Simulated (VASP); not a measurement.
# SiC in VASP: single point with PBE

Aim: the single point of SiC with PBE.

Program: VASP 6.6.1. These are calculated values, not measurements. Logs are shortened: lines on timing, memory, paths and dates and some standing lists are left out, and cuts for length are marked.

## Step 1: The cell of the first run

The cell holds a wire or tube with vacuum around it, 18 atoms: a = 13.500 Å, b = 12.400 Å, c = 7.992 Å, α = 90.00°, β = 90.00°, γ = 90.00°.

## Step 2: Single point, PBE, collinear spin

The input, INCAR:

```
SYSTEM = SiC
PREC = Accurate
ENCUT = 520
EDIFF = 1E-6
ISMEAR = 0
SIGMA = 0.05
LREAL = .FALSE.
LASPH = .TRUE.
NELM = 200
ALGO = Normal
ISIF = 2
LWAVE = .FALSE.
LCHARG = .FALSE.
ISPIN = 2
MAGMOM = 0.3 0.3 0.3 0.3 0.3 0.3 0.3 0.3 0.3 0.3 0.3 0.3 0.3 0.3 0.3 0.3 0.3 0.3
LORBIT = 11
GGA = PE
NBANDS = 55
GGA_COMPAT = .FALSE.
```

The input, KPOINTS:

```
regular mesh
0
G
  1 1 5
  0 0 0
```

The input, POSCAR:

```
SiC
1.0
   13.5000000000      0.0000000000      0.0000000000
    0.0000000000     12.4000000000      0.0000000000
    0.0000000000      0.0000000000      7.9924435604
Si C
9 9
Direct
    0.6352697180      0.5000000000     -0.0656860106
    0.3618385878      0.5000000000      0.7485707496
    0.4760128358      0.5000000000      0.3443088012
    0.4711305179      0.3917471553      1.0028084444
    0.6203274780      0.3290860843      0.2547107693
    0.5052360355      0.6066083125      0.6338323228
    0.4711305179      0.6082528447      1.0028084444
    0.6203274780      0.6709139157      0.2547107693
    0.5052360355      0.3933916875      0.6338323228
    0.6048285804      0.6262054925      0.0472701164
    0.5376269678      0.3649773654      0.4144596697
    0.4130145867      0.6344592537      0.8075851375
    0.6048285804      0.3737945075      0.0472701164
    0.5376269678      0.6350226346      0.4144596697
    0.4130145867      0.3655407463      0.8075851375
    0.4237367120      0.5000000000      0.1343493465
    0.4080517311      0.5000000000      0.5392135659
    0.5894309048      0.5000000000      0.7279106269
```

Potentials or basis: VASP PAW PBE potentials, release 64 (Si, C).

The run is started by

```console
$ cat potpaw_PBE.64/Si/POTCAR potpaw_PBE.64/C/POTCAR > POTCAR
$ mpirun -np 1 vasp_std > vasp.out
```

OUTCAR:

```text
SYSTEM = SiC
   PREC = Accurate
   ENCUT = 520
   EDIFF = 1E-6
   ISMEAR = 0
   LREAL = .FALSE.
   LASPH = .TRUE.
   NELM = 200
   ISIF = 2
   ISPIN = 2
   LORBIT = 11
   GGA = PE

 ion  position               nearest neighbor table
   1  0.635  0.500  0.934-  18 1.76  13 1.85  10 1.85   7 2.65   4 2.65
   2  0.362  0.500  0.749-  17 1.79  15 1.87  12 1.87   9 2.52   6 2.52   4 2.85   7 2.85
   3  0.476  0.500  0.344-  17 1.81  16 1.82  11 1.95  14 1.95   6 2.69   9 2.69   8 2.97   5 2.97
                             4 3.04   7 3.04
   4  0.471  0.392  0.003-  15 1.78  16 1.82  13 1.85   1 2.65   7 2.68   2 2.85   5 2.95   9 2.98
                             3 3.04
   5  0.620  0.329  0.255-  11 1.75  13 1.76   4 2.95   3 2.97
   6  0.505  0.607  0.634-  14 1.84  12 1.90  18 1.90  17 2.01   2 2.52   9 2.64   3 2.69   7 2.98
[... 6 lines left out ...]
  10  0.605  0.626  0.047-   8 1.76   1 1.85   7 1.85
  11  0.538  0.365  0.414-   5 1.75   9 1.84   3 1.95
  12  0.413  0.634  0.808-   7 1.78   2 1.87   6 1.90
  13  0.605  0.374  0.047-   5 1.76   1 1.85   4 1.85
  14  0.538  0.635  0.414-   8 1.75   6 1.84   3 1.95
  15  0.413  0.366  0.808-   4 1.78   2 1.87   9 1.90
  16  0.424  0.500  0.134-   3 1.82   4 1.82   7 1.82
  17  0.408  0.500  0.539-   2 1.79   3 1.81   6 2.01   9 2.01
  18  0.589  0.500  0.728-   1 1.76   6 1.90   9 1.90

  LATTYP: Found a simple orthorhombic cell.
 ALAT       =     7.9924435604
 B/A-ratio  =     1.5514654444
 C/A-ratio  =     1.6890954435

  Lattice vectors:

 A1 = (   0.0000000000,   0.0000000000,  -7.9924435604)
 A2 = (   0.0000000000,  12.4000000000,   0.0000000000)
 A3 = (  13.5000000000,   0.0000000000,   0.0000000000)

Analysis of symmetry for initial positions (statically):
=====================================================================
 Subroutine PRICEL returns:
 Original cell was already a primitive cell.

 Routine SETGRP: Setting up the symmetry group for a
 simple orthorhombic supercell.

 Subroutine GETGRP returns: Found  2 space group operations
 (whereof  2 operations were pure point group operations)
 out of a pool of  8 trial point group operations.

The static configuration has the point symmetry C_1h.

Analysis of symmetry for dynamics (positions and initial velocities):
=====================================================================
 Subroutine PRICEL returns:
 Original cell was already a primitive cell.

 Routine SETGRP: Setting up the symmetry group for a
 simple orthorhombic supercell.

 Subroutine GETGRP returns: Found  2 space group operations
 (whereof  2 operations were pure point group operations)
 out of a pool of  8 trial point group operations.
[... 170 lines left out ...]
  ---------------------------------------------------
  free energy    TOTEN  =      -111.87043368 eV

  energy without entropy =     -111.87043368  energy(sigma->0) =     -111.87043368

 E-fermi :  -3.1035     XC(G=0):  -2.7419

 val. band max:       -3.3363440199   @ k =   0.0000   0.0000   0.0000
 cond. band min:      -2.6479787947   @ k =   0.0000   0.0000   0.4000
 fundamental gap:      0.6883652252
 Fermi energy:        -3.1034664557

 spin component 1

 k-point     1 :       0.0000    0.0000    0.0000
  band No.  band energies     occupation
      1     -18.4130      1.00000
      2     -16.7884      1.00000
      3     -15.9455      1.00000
      4     -15.7962      1.00000
      5     -15.1499      1.00000
      6     -14.6262      1.00000
[... 142 lines left out ...]
     47       0.5649      0.00000
     48       1.1662      0.00000
 Fermi energy:        -3.1034664557

 spin component 2

 k-point     1 :       0.0000    0.0000    0.0000
  band No.  band energies     occupation
      1     -18.4130      1.00000
      2     -16.7884      1.00000
      3     -15.9455      1.00000
      4     -15.7962      1.00000
      5     -15.1499      1.00000
      6     -14.6262      1.00000
[... 142 lines left out ...]
     47       0.5649      0.00000
     48       1.1662      0.00000
 [bands above 48 left out]

------------------------ aborting loop because EDIFF is reached ----------------------------------------

  FORCE on cell =-STRESS in cart. coord.  units (eV):
  Direction    XX          YY          ZZ          XY          YZ          ZX
  --------------------------------------------------------------------------------------
  -------------------------------------------------------------------------------------
  Total       -0.0687924      0.0259544      0.1910879      0.0000000      0.0000000      0.0326934
  in kB       -0.0823789      0.0310803      0.2288278      0.0000000      0.0000000      0.0391503
  external PRESSURE =       0.0591764 kB  Pullay stress =       0.0000000 kB

 VOLUME and BASIS-vectors are now :
 -----------------------------------------------------------------------------
  energy-cutoff  :      520.00
  volume of cell :     1337.94
      direct lattice vectors                 reciprocal lattice vectors
    13.500000000  0.000000000  0.000000000     0.074074074  0.000000000  0.000000000
     0.000000000 12.400000000  0.000000000     0.000000000  0.080645161  0.000000000
     0.000000000  0.000000000  7.992443560     0.000000000  0.000000000  0.125118181

 POSITION                                       TOTAL-FORCE (eV/Angst)
 -----------------------------------------------------------------------------------
      8.57614      6.20000      7.46745        -0.016306     -0.000000      0.012876
      4.88482      6.20000      5.98291         0.001033     -0.000000     -0.017080
      6.42617      6.20000      2.75187        -0.004282     -0.000000      0.013336
      6.36026      4.85766      0.02245         0.017900     -0.002442      0.000716
      8.37442      4.08067      2.03576         0.016513     -0.015064      0.003030
      6.82069      7.52194      5.06587         0.009071     -0.005790     -0.007768
[... 10 lines left out ...]
      5.50870      6.20000      4.30963        -0.010232     -0.000000     -0.022875
      7.95732      6.20000      5.81778        -0.011031     -0.000000     -0.007484
 -----------------------------------------------------------------------------------
    total drift:                                0.000177     -0.000000     -0.000060

  FREE ENERGIE OF THE ION-ELECTRON SYSTEM (eV)
  ---------------------------------------------------
  free  energy   TOTEN  =      -111.8704336771 eV

  energy  without entropy=     -111.8704336771  energy(sigma->0) =     -111.87043368

 total charge

# of ion       s       p       d       tot
------------------------------------------
    1        0.730   0.946   0.000   1.676
    2        0.752   0.905   0.000   1.657
    3        0.715   0.927   0.000   1.642
    4        0.752   0.924   0.000   1.676
    5        0.804   0.886   0.000   1.691
    6        0.710   0.914   0.000   1.624
[... 10 lines left out ...]
   17        0.887   1.617   0.000   2.504
   18        0.869   1.570   0.000   2.439
--------------------------------------------------
tot         14.560  22.464   0.000  37.024

 magnetization (x)

# of ion       s       p       d       tot
------------------------------------------
    1        0.000   0.000   0.000   0.000
    2        0.000  -0.000   0.000  -0.000
    3        0.000   0.000   0.000   0.000
    4        0.000   0.000   0.000   0.000
    5        0.000   0.000   0.000   0.000
    6        0.000   0.000   0.000   0.000
[... 10 lines left out ...]
   17       -0.000  -0.000   0.000  -0.000
   18       -0.000  -0.000   0.000  -0.000
--------------------------------------------------
tot          0.000  -0.000   0.000  -0.000
```

OSZICAR:

```text
N       E                     dE             d eps       ncg     rms          rms(c)
DAV:   1     0.525656350370E+03    0.52566E+03   -0.22161E+04   692   0.900E+02
DAV:   2    -0.126443450440E+02   -0.53830E+03   -0.51439E+03  1016   0.191E+02
[... 21 lines left out ...]
DAV:  24    -0.111870406685E+03   -0.23741E-04   -0.49589E-06   728   0.824E-03    0.725E-04
DAV:  25    -0.111870419481E+03   -0.12796E-04   -0.14964E-06   665   0.508E-03    0.447E-04
DAV:  26    -0.111870428856E+03   -0.93748E-05   -0.91445E-07   657   0.339E-03    0.230E-04
DAV:  27    -0.111870432240E+03   -0.33843E-05   -0.20030E-07   632   0.149E-03    0.139E-04
DAV:  28    -0.111870433464E+03   -0.12241E-05   -0.10549E-07   569   0.836E-04    0.793E-05
DAV:  29    -0.111870433677E+03   -0.21288E-06   -0.31256E-08   552   0.553E-04
   1 F= -.11187043E+03 E0= -.11187043E+03  d E =-.213877E-11  mag=     0.0000
```

stdout:

```text
POSCAR found type information on POSCAR SiC
 POSCAR found :  2 types and      18 ions
 scaLAPACK will be used
 -----------------------------------------------------------------------------
|                                                                             |
|                                                                             |
|     You have a (more or less) 'large supercell' and for larger cells it     |
|     might be more efficient to use real-space projection operators.         |
|     Therefore, try LREAL= Auto in the INCAR file.                           |
|     Mind: For very accurate calculation, you might also keep the            |
|     reciprocal projection scheme (i.e. LREAL=.FALSE.).                      |
|                                                                             |
 -----------------------------------------------------------------------------

 LDA part: xc-table for (Slater+PW92), standard interpolation
 POSCAR, INCAR and KPOINTS ok, starting setup
 FFT: planning ... GRIDC
 FFT: planning ... GRID_SOFT
 FFT: planning ... GRID
 WAVECAR not read
 entering main loop
```

It took 33 min on 1 thread of Oxide Virtual Turin-like, shared host; peak memory 1.5 GiB.

What came out:

* Free energy: -111.8704 eV
* Largest force: 0.025 eV/Å
* Band gap on the k mesh: 0.69 eV (least direct gap 0.70 eV)
* Net moment: 0.00 μB per cell
* Valence electrons inside the program's atomic spheres: Si 1.68, 1.66, 1.64, 1.69, 1.62 (each value once); C 2.46, 2.43, 2.48, 2.50, 2.44 (each value once)

Forces in eV/Å, atoms in the order of the input:
```
Si  -0.016  0.000  0.013
Si   0.001  0.000 -0.017
Si  -0.004  0.000  0.013
Si   0.018 -0.002  0.001
Si   0.017 -0.015  0.003
Si   0.009 -0.006 -0.008
Si   0.018  0.002  0.001
Si   0.017  0.015  0.003
Si   0.009  0.006 -0.008
C   -0.003 -0.009 -0.011
C   -0.015  0.004  0.013
C   -0.003  0.014  0.009
C   -0.003  0.009 -0.011
C   -0.015 -0.004  0.013
C   -0.003 -0.014  0.009
C   -0.005  0.000  0.007
C   -0.010  0.000 -0.023
C   -0.011  0.000 -0.007
```

Caveat: semilocal functionals underestimate gaps, and a narrow one can read as zero.
